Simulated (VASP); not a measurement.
Runs of VASP 6.6.1 on Pd2PtS3. The structure is that of space group I4/mmm (No. 139), or close to it. The cells are those of the table. The cell was generated, and may not be a known phase.

```csv
task,spin,cell,k mesh,cutoff (eV),gap on the mesh (eV),pressure (GPa),relaxed volume (Å³/atom)
relaxation of cell and atoms,off,"relaxed from a = 5.735 Å, angles 130.5, 130.5, 72.6°, 6 atoms",6 × 6 × 6,600,none,0.0,17.74
single point,off,"a = 5.735 Å, angles 130.5, 130.5, 72.6°, 6 atoms",6 × 6 × 6,520,none,0.0,-
single point,collinear,"a = 5.748 Å, angles 118.4, 118.4, 92.7°, 6 atoms",4 × 4 × 4,520,none,7.6,-
single point,off,"a = 5.748 Å, angles 118.4, 118.4, 92.7°, 6 atoms",4 × 4 × 4,520,none,7.6,-
single point,off,"a = 5.735 Å, angles 130.5, 130.5, 72.6°, 6 atoms",4 × 4 × 4,520,none,-0.1,-
relaxation of cell and atoms,off,"relaxed from a = 5.748 Å, angles 118.4, 118.4, 92.7°, 6 atoms",4 × 4 × 4,600,none,-0.1,(a)
```

Alike in all rows: level PBE; potentials or basis VASP PAW PBE potentials, release 64 (Pd, Pt, S); smearing gaussian 0.1 eV.

**Question.** Fill in the values left out.

**Answer.** (a) 17.76.

Caveats: some runs use coarse meshes; spin-orbit coupling is left out, which moves the levels of the heavy elements; the stress differs along the axes, from -12 to 48 GPa (at least some runs); the volume moved by over 15 % at a fixed basis, so the end points are rough (at least some runs).

A k mesh can miss the band edges, and the runs leave out spin-orbit coupling on Pd, Pt.

A gap of «none» marks levels without a gap at the run's occupations.

Wall-clock times with 6 atoms in the input: PBE single point (4 runs), 40 s to 1.7 min each; PBE cell relaxation (2 runs), 72 s to 3.8 min each. They ran on one MPI rank of Intel Xeon 6975P-C (Granite Rapids). Launch command: `mpirun -np 1 vasp_std > vasp.out`. This isn't a like-for-like benchmark. The hosts were shared, so the times are rough.
